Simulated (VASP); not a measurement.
# PbF2 (Fm-3m) in VASP: notebook

PbF2 is run at these levels: PBE; tasks: single point.

Program: VASP 6.6.1. These are calculated values, not measurements. Logs are shortened: lines on timing, memory, paths and dates and some standing lists are left out, and cuts for length are marked.

### 1 The cell of the first run

It takes space group Fm-3m (No. 225, cubic). Conventional cell: a = 6.001 Å, b = 6.001 Å, c = 6.001 Å, α = 90.00°, β = 90.00°, γ = 90.00°. Within 3.4 Å of Pb (site symmetry m-3m) lie 8 F at 2.60 Å. Within 3.4 Å of F (site symmetry -43m) lie 4 Pb at 2.60 Å and 6 F at 3.00 Å.

### 2 Single point, PBE

INCAR reads:

```
PREC = Accurate
ENCUT = 600
EDIFF = 1E-6
ISMEAR = 0
SIGMA = 0.02
LREAL = F
LASPH = T
NELM = 120
ALGO = Normal
ISIF = 2
LWAVE = F
LCHARG = F
GGA = PE
NBANDS = 21
GGA_COMPAT = F
```

KPOINTS reads:

```
Automatic mesh
0
Gamma
  8 8 8
```

POSCAR reads:

```
PbF2
1.0
    0.0000000000      3.0003620110      3.0003620110
    3.0003620110      0.0000000000      3.0003620110
    3.0003620110      3.0003620110      0.0000000000
Pb F
1 2
Direct
    0.0000000000      0.0000000000      0.0000000000
    0.2500000000      0.2500000000      0.2500000000
    0.7500000000      0.7500000000      0.7500000000
```

Potentials or basis: VASP PAW PBE potentials, release 64 (Pb_d, F).

Launch:

```sh
$ cat potpaw_PBE.64/Pb_d/POTCAR potpaw_PBE.64/F/POTCAR > POTCAR
$ mpirun -np 1 vasp_std > vasp.out
```

OUTCAR:

```text
PREC = Accurate
   ENCUT = 600
   EDIFF = 1E-6
   ISMEAR = 0
   LREAL = F
   LASPH = T
   NELM = 120
   ISIF = 2
   GGA = PE

 ion  position               nearest neighbor table
   1  0.000  0.000  0.000-   3 2.60   3 2.60   3 2.60   2 2.60   3 2.60   2 2.60   2 2.60   2 2.60

   2  0.250  0.250  0.250-   1 2.60   1 2.60   1 2.60   1 2.60
   3  0.750  0.750  0.750-   1 2.60   1 2.60   1 2.60   1 2.60

  LATTYP: Found a face centered cubic cell.
 ALAT       =     6.0007240220

  Lattice vectors:

 A1 = (   0.0000000000,   3.0003620110,   3.0003620110)
 A2 = (   3.0003620110,   0.0000000000,   3.0003620110)
 A3 = (   3.0003620110,   3.0003620110,   0.0000000000)

Analysis of symmetry for initial positions (statically):
=====================================================================
 Subroutine PRICEL returns:
 Original cell was already a primitive cell.

 Routine SETGRP: Setting up the symmetry group for a
 face centered cubic supercell.

 Subroutine GETGRP returns: Found 48 space group operations
 (whereof 48 operations were pure point group operations)
 out of a pool of 48 trial point group operations.

The static configuration has the point symmetry O_h .

Analysis of symmetry for dynamics (positions and initial velocities):
=====================================================================
 Subroutine PRICEL returns:
 Original cell was already a primitive cell.

 Routine SETGRP: Setting up the symmetry group for a
 face centered cubic supercell.

 Subroutine GETGRP returns: Found 48 space group operations
 (whereof 48 operations were pure point group operations)
 out of a pool of 48 trial point group operations.

The dynamic configuration has the point symmetry O_h .

 Subroutine INISYM returns: Found 48 space group operations
 (whereof 48 operations are pure point group operations),
 and found     1 'primitive' translations

----------------------------------------------------------------------------------------

                                     Primitive cell

  volume of cell :      54.0196

  direct lattice vectors                    reciprocal lattice vectors
     0.000000000  3.000362011  3.000362011    -0.166646557  0.166646557  0.166646557
     3.000362011  0.000000000  3.000362011     0.166646557 -0.166646557  0.166646557
     3.000362011  3.000362011  0.000000000     0.166646557  0.166646557 -0.166646557

[... 83 lines left out ...]
   ENCUT  =  600.0 eV  44.10 Ry    6.64 a.u.   8.47  8.47  8.47*2*pi/ulx,y,z
   NELM   =    120;   NELMIN=  2; NELMDL= -5     # of ELM steps
   EDIFF  = 0.1E-05   stopping-criterion for ELM
   LREAL  =      F    real-space projection
   EDIFFG = 0.1E-04   stopping-criterion for IOM
   NSW    =      0    number of steps for IOM
   IBRION =     -1    ionic relax: 0-MD 1-quasi-New 2-CG
   NFREE  =      0    steps in history (QN), initial steepest desc. (CG)
   ISIF   =      2    stress and relaxation
   ISYM   =      2    0-nonsym 1-usesym 2-fastsym
   POTIM  = 0.5000    time-step for ionic-motion
   TEBEG  =    0.0;   TEEND  =   0.0 temperature during run
   PSTRESS=    0.0 pullay stress
   NELECT =      28.0000    total number of electrons
   NUPDOWN=      -1.0000    fix difference up-down
   EMIN   =  10.00;   EMAX   =-10.00  energy-range for DOS
   EFERMI =   0.00;   METHOD = LEGACY
   ISMEAR =     0;   SIGMA  =   0.02  broadening in eV -4-tet -1-fermi 0-gaus
   EFERMI_NEDOS =   21; number of points for ismear=-14 and -15
   IALGO  =     38    algorithm
   IMIX   =      4    mixing-type and parameters
     AMIX     =   0.40;   BMIX     =  1.00
     AMIX_MAG =   1.60;   BMIX_MAG =  1.00
  volume/ion in A,a.u.               =      18.01       121.51
  Fermi-wavevector in a.u.,A,eV,Ry     =   1.315055  2.485093 23.529496  1.729369
  Thomas-Fermi vector in A             =   2.445264
   LORBIT       =      0    0 simple, 1 ext, 2 COOP (PROOUT), +10 PAW based schemes
   GGA     = PE    functional components
   LHFCALC =     F    Hartree Fock is set to
   AEXX    =    0.0000 exact exchange contribution
   IVDW    =     0    specifies the selected vdW correction
   LEPSILON=     F    determine dielectric tensor
   LRPA    =     F    only Hartree local field effects (RPA)
 non-spin polarized calculation
 Gauss-broadening in eV      SIGMA  =   0.02
  energy-cutoff  :      600.00
  volume of cell :       54.02
 maximum number of plane-waves:      1826
 NGX is ok and might be reduce to    36

 number of electron      27.9999997 magnetization

 Free energy of the ion-electron system (eV)
  ---------------------------------------------------
  ext. energy  EPLUGINS =         0.00000000
  ---------------------------------------------------
  free energy    TOTEN  =       -14.35429142 eV

  energy without entropy =      -14.35429142  energy(sigma->0) =      -14.35429142

 E-fermi :   1.6403     XC(G=0):  -9.2233

 val. band max:        1.4431218098   @ k =  -0.2500   0.5000   0.2500
 cond. band min:       5.8628144004   @ k =   0.5000   0.5000   0.0000
 fundamental gap:      4.4196925906
 Fermi energy:         1.6403434754

 k-point     1 :       0.0000    0.0000    0.0000
  band No.  band energies     occupation
      1     -19.3606      2.00000
      2     -18.8038      2.00000
      3     -12.9572      2.00000
      4     -12.9572      2.00000
      5     -12.9572      2.00000
      6     -12.9152      2.00000
[... 565 lines left out ...]
     20      17.2849      0.00000
     21      17.8275      0.00000

 [... further k-points ...]

------------------------ aborting loop because EDIFF is reached ----------------------------------------

  FORCE on cell =-STRESS in cart. coord.  units (eV):
  Direction    XX          YY          ZZ          XY          YZ          ZX
  --------------------------------------------------------------------------------------
  -------------------------------------------------------------------------------------
  Total       -0.0826109     -0.0826109     -0.0826109      0.0000000     -0.0000000     -0.0000000
  in kB       -2.4501744     -2.4501744     -2.4501744      0.0000000     -0.0000000     -0.0000000
  external PRESSURE =      -2.4501744 kB  Pullay stress =       0.0000000 kB

 VOLUME and BASIS-vectors are now :
 -----------------------------------------------------------------------------
  energy-cutoff  :      600.00
  volume of cell :       54.02
      direct lattice vectors                 reciprocal lattice vectors
     0.000000000  3.000362011  3.000362011    -0.166646557  0.166646557  0.166646557
     3.000362011  0.000000000  3.000362011     0.166646557 -0.166646557  0.166646557
     3.000362011  3.000362011  0.000000000     0.166646557  0.166646557 -0.166646557

 POSITION                                       TOTAL-FORCE (eV/Angst)
 -----------------------------------------------------------------------------------
      0.00000      0.00000      0.00000         0.000000     -0.000000     -0.000000
      1.50018      1.50018      1.50018        -0.000000     -0.000000     -0.000000
      4.50054      4.50054      4.50054         0.000000      0.000000      0.000000
 -----------------------------------------------------------------------------------
    total drift:                                0.000000      0.000000      0.000000

  FREE ENERGIE OF THE ION-ELECTRON SYSTEM (eV)
  ---------------------------------------------------
  free  energy   TOTEN  =       -14.3542914243 eV

  energy  without entropy=      -14.3542914243  energy(sigma->0) =      -14.35429142
```

stdout:

```text
POSCAR found type information on POSCAR PbF
 POSCAR found :  2 types and       3 ions
 scaLAPACK will be used
 LDA part: xc-table for (Slater+PW92), standard interpolation
 POSCAR, INCAR and KPOINTS ok, starting setup
 FFT: planning ... GRIDC
 FFT: planning ... GRID_SOFT
 FFT: planning ... GRID
 WAVECAR not read
 entering main loop
```

Wall time 72 s (1 thread of Intel Xeon 8481C, shared host); peak memory 0.22 GiB.

Results:

| Property | Result |
| --- | --- |
| Free energy | -14.3543 eV |
| Pressure | -0.2 GPa |
| Band gap on the k mesh | 4.42 eV (least direct gap 4.56 eV) |

Caveat: spin-orbit coupling is left out, which moves the levels of the heavy elements. A hybrid or GW would open this gap; PBE tends to underestimate it.

### 3 Single point, PBE

This run uses another cell than the first one, of 17.35 Å³/atom.

INCAR reads:

```
PREC = Accurate ; ENCUT = 600
EDIFF = 1E-6 ; ISMEAR = 0
SIGMA = 0.1 ; LREAL = False
LASPH = True ; NELM = 120
ALGO = Normal ; ISIF = 2
LWAVE = False ; LCHARG = False
GGA = PE ; NBANDS = 21
GGA_COMPAT = False
```

KPOINTS reads:

```
Automatic mesh
0
Gamma
  6 6 6
```

POSCAR reads:

```
PbF2
1.0
    0.0000000000      2.9636600000      2.9636600000
    2.9636600000      0.0000000000      2.9636600000
    2.9636600000      2.9636600000      0.0000000000
Pb F
1 2
Direct
    0.0000000000      0.0000000000      0.0000000000
    0.2500000000      0.2500000000      0.2500000000
    0.7500000000      0.7500000000      0.7500000000
```

Potentials or basis: VASP PAW PBE potentials, release 64 (Pb_d, F).

Launch:

```sh
$ cat potpaw_PBE.64/Pb_d/POTCAR potpaw_PBE.64/F/POTCAR > POTCAR
$ mpirun -np 1 vasp_std > vasp.out
```

OUTCAR:

```text
PREC = Accurate
   ENCUT = 600
   EDIFF = 1E-6
   ISMEAR = 0
   LREAL = False
   LASPH = True
   NELM = 120
   ISIF = 2
   GGA = PE

 ion  position               nearest neighbor table
   1  0.000  0.000  0.000-   3 2.57   3 2.57   3 2.57   2 2.57   2 2.57   2 2.57   3 2.57   2 2.57

   2  0.250  0.250  0.250-   1 2.57   1 2.57   1 2.57   1 2.57
   3  0.750  0.750  0.750-   1 2.57   1 2.57   1 2.57   1 2.57

  LATTYP: Found a face centered cubic cell.
 ALAT       =     5.9273200000

  Lattice vectors:

 A1 = (   0.0000000000,   2.9636600000,   2.9636600000)
 A2 = (   2.9636600000,   0.0000000000,   2.9636600000)
 A3 = (   2.9636600000,   2.9636600000,   0.0000000000)

Analysis of symmetry for initial positions (statically):
=====================================================================
 Subroutine PRICEL returns:
 Original cell was already a primitive cell.

 Routine SETGRP: Setting up the symmetry group for a
 face centered cubic supercell.

 Subroutine GETGRP returns: Found 48 space group operations
[... 155 lines left out ...]
  free energy    TOTEN  =       -14.33741495 eV

  energy without entropy =      -14.33741495  energy(sigma->0) =      -14.33741495

 E-fermi :   2.3652     XC(G=0):  -9.4061

 val. band max:        1.8654670899   @ k =  -0.3333   0.3333   0.1667
 cond. band min:       6.3047774465   @ k =   0.5000   0.5000   0.0000
 fundamental gap:      4.4393103566
 Fermi energy:         2.3651620835

 k-point     1 :       0.0000    0.0000    0.0000
  band No.  band energies     occupation
      1     -19.2100      2.00000
      2     -18.5908      2.00000
      3     -12.5487      2.00000
      4     -12.5487      2.00000
      5     -12.5487      2.00000
      6     -12.4922      2.00000
[... 373 lines left out ...]
     20      17.2340      0.00000
     21      18.5195      0.00000

------------------------ aborting loop because EDIFF is reached ----------------------------------------

  FORCE on cell =-STRESS in cart. coord.  units (eV):
  Direction    XX          YY          ZZ          XY          YZ          ZX
  --------------------------------------------------------------------------------------
  -------------------------------------------------------------------------------------
  Total        0.7918446      0.7918446      0.7918446      0.0000000      0.0000000      0.0000000
  in kB       24.3688715     24.3688715     24.3688715      0.0000000      0.0000000      0.0000000
  external PRESSURE =      24.3688715 kB  Pullay stress =       0.0000000 kB

 VOLUME and BASIS-vectors are now :
 -----------------------------------------------------------------------------
  energy-cutoff  :      600.00
  volume of cell :       52.06
      direct lattice vectors                 reciprocal lattice vectors
     0.000000000  2.963660000  2.963660000    -0.168710311  0.168710311  0.168710311
     2.963660000  0.000000000  2.963660000     0.168710311 -0.168710311  0.168710311
     2.963660000  2.963660000  0.000000000     0.168710311  0.168710311 -0.168710311

 POSITION                                       TOTAL-FORCE (eV/Angst)
 -----------------------------------------------------------------------------------
      0.00000      0.00000      0.00000         0.000000      0.000000     -0.000000
      1.48183      1.48183      1.48183        -0.000000     -0.000000     -0.000000
      4.44549      4.44549      4.44549         0.000000      0.000000      0.000000
 -----------------------------------------------------------------------------------
    total drift:                                0.000000      0.000000      0.000000

  FREE ENERGIE OF THE ION-ELECTRON SYSTEM (eV)
  ---------------------------------------------------
  free  energy   TOTEN  =       -14.3374149541 eV

  energy  without entropy=      -14.3374149541  energy(sigma->0) =      -14.33741495
```

OSZICAR:

```text
N       E                     dE             d eps       ncg     rms          rms(c)
DAV:   1     0.319354479036E+03    0.31935E+03   -0.15907E+04   672   0.168E+03
DAV:   2     0.143097057645E+02   -0.30504E+03   -0.28891E+03   733   0.461E+02
DAV:   3    -0.153769990268E+02   -0.29687E+02   -0.29368E+02   790   0.147E+02
DAV:   4    -0.162420125791E+02   -0.86501E+00   -0.86447E+00   793   0.262E+01
DAV:   5    -0.162694774356E+02   -0.27465E-01   -0.27462E-01   866   0.478E+00    0.800E+00
DAV:   6    -0.143444457758E+02    0.19250E+01   -0.87143E+00   901   0.233E+01    0.266E+00
DAV:   7    -0.143424704494E+02    0.19753E-02   -0.45287E-01   717   0.411E+00    0.157E+00
DAV:   8    -0.143398137994E+02    0.26567E-02   -0.10542E-01   697   0.358E+00    0.558E-01
DAV:   9    -0.143362562364E+02    0.35576E-02   -0.20467E-02   900   0.108E+00    0.105E-01
DAV:  10    -0.143374222243E+02   -0.11660E-02   -0.16141E-03   687   0.345E-01    0.342E-02
DAV:  11    -0.143374053865E+02    0.16838E-04   -0.13539E-04   798   0.989E-02    0.957E-03
DAV:  12    -0.143374164944E+02   -0.11108E-04   -0.27999E-05   725   0.415E-02    0.938E-03
DAV:  13    -0.143374149128E+02    0.15815E-05   -0.96862E-06   906   0.287E-02    0.928E-04
DAV:  14    -0.143374149541E+02   -0.41265E-07   -0.44764E-07   486   0.526E-03
   1 F= -.14337415E+02 E0= -.14337415E+02  d E =-.138280E-12
```

Run time: 33 s. Hardware: 1 thread of Intel Xeon 8481C, shared host; peak memory 0.21 GiB.

What came out:

```yaml
Free_energy: -14.3374 eV
Pressure: 2.4 GPa
Band_gap_on_the_k_mesh: 4.44 eV (least direct gap 4.56 eV)
```

Caveat: spin-orbit coupling is left out, which moves the levels of the heavy elements.
